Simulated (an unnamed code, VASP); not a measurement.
Two plane-wave programs on Ni3Ge

```
Ni Ge
1.0
     3.49213    0.03304    0.01335
     0.03304    3.51891   -0.03450
     0.01335   -0.03450    3.51994
Ni Ge
3 1
Direct
  0.47395 0.02326 0.51244
  0.97756 0.46256 0.49582
  0.46633 0.50021 0.96366
  0.99678 0.02759 0.99531
```

Change from the starting cell: kmesh displaced: [4, 4, 4] Gamma-centred.

Alike in both runs: task single point; functional r2SCAN; k mesh 4 × 4 × 4; occupations gaussian, width 0.1 eV; no spin polarisation.

|  | VASP | unnamed code |
| --- | --- | --- |
| version | VASP 6.6.1 | unnamed code |
| potentials or method | VASP PAW PBE potentials, release 64 (Ni, Ge_d), cutoff 520 eV | scalar-relativistic, plane waves, PAW |
| valence electrons in the cell | 44 | 68 |

|  | VASP | unnamed code | unnamed code less VASP |
| --- | --- | --- | --- |
| gap on the k mesh at the Fermi level (eV) | none | none | - |
| pressure (GPa) | 11.3 | 11.0 | -0.26 |
| traceless stress, the component that is largest in VASP (GPa) | 4.10 | 4.10 | +0.001 |
| rms of the force components (eV/Å) | 1.275 | 1.272 | -0.0033 |

VASP's potentials were made for PBE, not for r2SCAN. Atom by atom the forces differ by 0.006 eV/Å (rms over components). A gap of «none» marks a metal or a gap that the smearing closes. VASP's potentials hold 44 valence electrons a cell and the unnamed code's 68, so a difference there can come from the potentials and not from the codes.

The k mesh is coarse, so the values compare programs but aren't converged.

How long it took:

- unnamed code: 9.1 s of wall time on 1 thread of an Intel Xeon 6975P-C (Granite Rapids), started by `dft run input.yaml --threads 1 --pin off --max-ram 2560MiB --backend cpu --events-out ev --progress --plain --runs-dir out`.

Each time is that of a single run on a shared host, so it is rough. A time includes anything else that the run computed. The unnamed code was a development build. These times show the scale of the cost.
